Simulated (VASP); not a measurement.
Input of a VASP 6.6.1 run:

Contents of INCAR:

```
SYSTEM = Ge
PREC = Accurate
ENCUT = 500
EDIFF = 1E-6
ISMEAR = 0
SIGMA = 0.1
LREAL = .FALSE.
LASPH = .TRUE.
NELM = 120
ALGO = Normal
ISIF = 2
LWAVE = .FALSE.
LCHARG = .FALSE.
GGA = PE
NBANDS = 21
GGA_COMPAT = .FALSE.
```

File KPOINTS:

```
regular mesh
0
G
  12 12 12
  0 0 0
```

Contents of POSCAR:

```
Ge
1.0
    0.0000000000      2.8807770178      2.8807770178
    2.8807770178      0.0000000000      2.8807770178
    2.8807770178      2.8807770178      0.0000000000
Ge
2
Direct
    0.0000000000      0.0000000000      0.0000000000
    0.2500000000      0.2500000000      0.2500000000
```

Potentials or basis: VASP PAW PBE potentials, release 64 (Ge_d).

Run with:

```bash
$ cat potpaw_PBE.64/Ge_d/POTCAR > POTCAR
$ mpirun -np 1 vasp_std > vasp.out
```

Question: What does it give for the pressure?

Answer: -0.1 GPa.

Question: Predict the band gap on the k mesh.

Answer: Zero (filled and empty bands touch).

Caveat: semilocal functionals underestimate gaps, and a narrow one can read as zero.

Run time: the PBE single point behind this (2 atoms in its input) took 45 s (wall time) on one MPI rank of Intel Xeon 8481C. The host was shared with other jobs.
